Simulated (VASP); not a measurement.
# Tc: relaxation of volume and atoms at fixed shape with LDA

Crystal: Tc.

```
Tc
1.0
     3.85000    0.00000    0.00000
     0.00000    3.85000    0.00000
     0.00000    0.00000    3.85000
Tc
4
Direct
  0.00000 0.00000 0.00000
  0.00000 0.50000 0.50000
  0.50000 0.00000 0.50000
  0.50000 0.50000 0.00000
```

This isn't the form of Tc at room conditions, which is hcp.

```yaml
Program: VASP 6.6.1
Task: relaxation of volume and atoms at fixed shape
Functional: LDA
Potentials_or_basis: VASP PAW LDA potentials, release 64 (Tc_pv)
Cutoff: 600 eV
k_mesh: 7 × 7 × 7
Occupations: fermi-dirac, width 0.05 eV
Spin: no spin polarisation
Dipole_correction: no
Further_INCAR_settings: ALGO = Normal; EDIFF = 1e-06; IBRION = 2; EDIFFG = -0.01; NSW = 80; ISIF = 8
```

The relaxed volume is 13.85 Å³/atom and the relaxed cell is a = 3.812 Å, b = 3.812 Å, c = 3.812 Å, α = 90.00°, β = 90.00°, γ = 90.00°. The space group after relaxing (to 0.1 Å) is Fm-3m (No. 225) and the energy gained by relaxing is 12.6 meV/atom. The ionic steps are 4. The pressure after relaxing is 0.0 GPa. The band gap on the k mesh is zero (bands 26 and 27 overlap by 3.88 eV).

The path:
```tsv
step	energy change (eV)	largest force (eV/Å)	pressure (GPa)	volume (Å³)
1	0.0000	0.0000	-9.45	57.07
2	0.5228	0.0000	39.97	50.40
3	-0.0504	0.0000	-0.43	55.47
4	-0.0505	0.0000	-0.04	55.41
```

Final structure:
```
Tc
1.0
     3.81234    0.00000    0.00000
     0.00000    3.81234    0.00000
     0.00000    0.00000    3.81234
Tc
4
Direct
  0.00000 0.00000 0.00000
  0.00000 0.50000 0.50000
  0.50000 0.00000 0.50000
  0.50000 0.50000 0.00000
```

Levels at points of the mesh, in eV from the Fermi level:
```tsv
k point	band 21	band 22	band 23	band 24	band 25	band 26	band 27	band 28	band 29	band 30
(0.00, 0.00, 0.00)	-1.82	-1.82	0.95	0.95	3.06	3.06	3.06	3.76	3.76	3.76
```

Wall time 34 s on 1 thread of Intel(R) Xeon(R) 6975P-C (Granite Rapids), with other jobs on the host, peak memory 0.17 GiB.
